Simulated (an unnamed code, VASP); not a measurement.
**One calculation of Y, two programs**

INCAR

```
SYSTEM = Y
ALGO = Normal
EDIFF = 1E-7
EDIFFG = -0.005
ENCUT = 600
GGA = PE
IBRION = 2
ISIF = 3
ISMEAR = -1
LASPH = .True.
LCHARG = .False.
LREAL = .False.
LWAVE = .False.
NELM = 60
NSW = 100
PREC = Accurate
SIGMA = 0.08
```

KPOINTS

```
k-points
0
Gamma
  14 14 8
  0 0 0
```

The input POSCAR:

```
Y
1.0
    3.3723058629      0.0000000000      0.0000000000
   -1.6861529315      2.9205025466      0.0000000000
    0.0000000000      0.0000000000      5.4631354979
Y
2
Direct
    0.3333333333      0.6666666667      0.2500000000
    0.6666666667      0.3333333333      0.7500000000
```

Input for the unnamed code:

```yaml
crystal:
  lattice:
    - [3.3723058629, 0.0, 0.0]
    - [-1.6861529315, 2.9205025466, 0.0]
    - [0.0, 0.0, 5.4631354979]
  atoms:
    - { symbol: "Y", position: [0.3333333333, 0.6666666667, 0.25] }
    - { symbol: "Y", position: [0.6666666667, 0.3333333333, 0.75] }
kpoints:
  mp_grid: { grid: [14, 14, 8] }
scf:
  occupations: { method: fermi_dirac, width: 0.08 }
hamiltonian:
  xc: pbe
  pseudopotentials: { kind: paw }
output:
  forces: true
  stress: true
relax:
  f_tol: 0.005
  max_steps: 80
  cell: {}
```

Alike in both runs: task relaxation of cell and atoms; functional PBE; k mesh 14 × 14 × 8; occupations fermi-dirac, width 0.08 eV; no spin polarisation.

```csv
,VASP,unnamed code
version,VASP 6.6.1,unnamed code
potentials or method,"VASP PAW PBE potentials, release 64 (Y_sv)","PAW with the unnamed code's default frozen-core files, scalar-relativistic"
plane-wave cutoff (eV),600,420
valence electrons in the cell,22,22
```

The unnamed code gave:

| Property | Result |
| --- | --- |
| relaxed volume (Å³/atom) | 32.91 |
| relaxed length of the cell vector where the two differ most in proportion (Å) | 5.695 |

Problem. Which values does VASP return?

Solution. Relaxed volume (Å³/atom): 32.82; relaxed length of the cell vector where the two differ most in proportion (Å): 5.688.

Noted on VASP's run: the volume moved by over 15 %.
